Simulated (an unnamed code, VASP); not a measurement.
# One calculation of WS2, two programs

The input INCAR:

```
  ALGO = Normal
  EDIFF = 1E-7
  EDIFFG = -0.01
  ENCUT = 600
  GGA = RP
  IBRION = 2
  ISIF = 3
  ISMEAR = -1
  LASPH = True
  LCHARG = False
  LREAL = False
  LWAVE = False
  NELM = 80
  NSW = 60
  PREC = Accurate
  SIGMA = 0.05
```

KPOINTS

```
k-points
0
Gamma
  10 10 3
```

Contents of POSCAR:

```
WS2
1.0
    3.1800000000      0.0000000000      0.0000000000
   -1.5900000000      2.7539607840      0.0000000000
    0.0000000000      0.0000000000     12.5000000000
W S
2 4
Direct
    0.6666666667      0.3333333333      0.7500000000
    0.3333333333      0.6666666667      0.2500000000
    0.6666666667      0.3333333333      0.3750000000
    0.3333333333      0.6666666667      0.8750000000
    0.6666666667      0.3333333333      0.1250000000
    0.3333333333      0.6666666667      0.6250000000
```

Contents of input.yaml:

```yaml
crystal:
  lattice:
    - [3.18, 0.0, 0.0]
    - [-1.59, 2.753960784, 0.0]
    - [0.0, 0.0, 12.5]
  atoms:
    - { symbol: W, position: [0.6666666667, 0.3333333333, 0.75] }
    - { symbol: W, position: [0.3333333333, 0.6666666667, 0.25] }
    - { symbol: S, position: [0.6666666667, 0.3333333333, 0.375] }
    - { symbol: S, position: [0.3333333333, 0.6666666667, 0.875] }
    - { symbol: S, position: [0.6666666667, 0.3333333333, 0.125] }
    - { symbol: S, position: [0.3333333333, 0.6666666667, 0.625] }
hamiltonian:
  xc: rpbe
  pseudopotentials: { kind: paw }
kpoints:
  mp_grid: { grid: [10, 10, 3] }
scf:
  occupations: { method: fermi_dirac, width: 0.05 }
output:
  forces: true
  stress: true
  write_density: true
  write_potential: true
  elf: true
  volumetric_format: npy
relax:
  f_tol: 0.01
  max_steps: 40
  cell: { stress_tol: 0.05 }
```

Alike in both runs: task relaxation of cell and atoms; functional RPBE; k mesh 10 × 10 × 3; occupations fermi-dirac, width 0.05 eV; no spin polarisation.

```csv
,VASP,unnamed code
version,VASP 6.6.1,unnamed code
potentials or method,"VASP PAW PBE potentials, release 64 (W_sv, S)",unnamed-code PAW
plane-wave cutoff (eV),600,420
valence electrons in the cell,52,52
```

```tsv
	VASP	unnamed code	unnamed code less VASP
gap on the k mesh at the Fermi level, each at its own relaxed structure (eV)	1.81	1.81	0.000
relaxed volume (Å³/atom)	23.43	24.10	+0.668
relaxed cell length with the largest relative difference (Å)	15.765	16.198	+0.4332
```

VASP's potentials were made for PBE, not for RPBE.

Neither program's run includes spin-orbit coupling. Noted on VASP's run: the volume moved by over 15 %. Noted on the unnamed code's run: the volume moved by over 15 %; odd divisions of the mesh miss points on the zone boundary, where band edges often lie, so the gap on the mesh can be too wide; the plane-wave basis is chosen anew once the cell has moved, so the energies of steps on either side of that aren't comparable.

Cost of the runs:

- unnamed code: 79 s of wall time on 2 threads of an Intel Xeon at 2.5 GHz (Skylake/Cascade Lake), started by `dft run input.yaml --threads 2 --pin off --max-ram 5632MiB --backend cpu --events-out ev --progress --plain --runs-dir out`.

Each time is that of a single run on a host shared with other jobs, which can slow it. The unnamed code's time covers its whole relaxation, of 13 steps. The unnamed code was a development build.
